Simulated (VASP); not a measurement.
Here is a VASP 6.6.1 calculation.

The input INCAR:

```
  PREC = Accurate
  ENCUT = 520
  EDIFF = 1E-6
  ISMEAR = 0
  SIGMA = 0.05
  LREAL = False
  LASPH = True
  NELM = 60
  ALGO = Normal
  ISIF = 2
  LWAVE = False
  LCHARG = True
  GGA = PE
  LELF = True
  LVHAR = True
  NBANDS = 40
```

File KPOINTS:

```
regular mesh
0
Gamma
  4 4 4
```

The input POSCAR:

```
Si4O7
1.0
    5.0799801732      0.0000000000      0.0000000000
    0.0000000000      5.0799801732      0.0000000000
    0.0000000000      0.0000000000      7.0914769300
Si O
4 7
Direct
    0.2944292339      0.2944292339      0.0000000000
    0.2055707661      0.7944292339      0.2500000000
    0.7055707661      0.7055707661      0.5000000000
    0.7944292339      0.2055707661      0.7500000000
    0.4053663613      0.7409644515      0.4248320116
    0.7590355485      0.9053663613      0.6748320116
    0.5946336387      0.2590355485      0.9248320116
    0.7409644515      0.4053663613      0.5751679884
    0.9119883688      0.6495198555      0.3222015651
    0.2590355485      0.5946336387      0.0751679884
    0.0946336387      0.2409644515      0.8251679884
```

Potentials or basis: VASP PAW PBE potentials, release 64 (Si, O).

The run is started by

```sh
$ cat potpaw_PBE.64/Si/POTCAR potpaw_PBE.64/O/POTCAR > POTCAR
$ mpirun -np 1 vasp_std > vasp.out
```

Predict the pressure.

-1.3 GPa.

Estimate the largest force.

3.154 eV/Å.

What does it give for the band gap on the k mesh?

2.43 eV.

Stress tensor (GPa, compression positive):
```
-0.45 -1.13  0.84
-1.13 -3.41  1.92
 0.84  1.92  0.03
```

Caveat: the cell differs from its parent crystal (atoms taken out, atom 9 moved -0.125 of the way to it and -0.450 Å across, host rigid).

The PBE single point behind this (11 atoms in its input) needed 8 min of wall time on one MPI rank of Intel Xeon 8259CL. The machine was shared with other jobs.
